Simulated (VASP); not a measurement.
Input of a VASP 6.6.1 run:

Contents of INCAR:

```
PREC = Accurate
ENCUT = 400
EDIFF = 1E-6
ISMEAR = -1
SIGMA = 0.05
LREAL = F
LASPH = T
NELM = 120
ALGO = Normal
ISIF = 2
LWAVE = F
LCHARG = T
LDIPOL = T
IDIPOL = 3
DIPOL = 0.5 0.5 0.500
GGA = PE
LELF = T
LVHAR = T
LVACPOTAV = T
NBANDS = 30
GGA_COMPAT = F
NELMDL = -8
```

KPOINTS

```
regular mesh
0
Gamma
  13 13 1
```

POSCAR

```
Au
1.0
    2.9400990585      0.0000000000      0.0000000000
   -1.4700495293      2.5462004743      0.0000000000
    0.0000000000      0.0000000000     20.2150000000
Au
4
Direct
    0.0000000000      0.0000000000      0.3215423707
    0.3333333333      0.6666666667      0.4412057565
    0.6666666667      0.3333333333      0.5587942754
    0.0000000000      0.0000000000      0.6784576293
```

Potentials or basis: VASP PAW PBE potentials, release 64 (Au).

Command:

```sh
$ cat potpaw_PBE.64/Au/POTCAR > POTCAR
$ mpirun -np 1 vasp_std > vasp.out
```

Task: Predict the band gap on the k mesh.

Result: Zero (bands 22 and 23 overlap by 4.75 eV).

Caveat: spin-orbit coupling is left out, which moves the levels of the heavy elements.

Timing: the PBE single point behind this (4 atoms in its input) took 78 s (wall time) on one MPI rank of Intel Xeon (Emerald Rapids). The host was shared, so the time is rough.
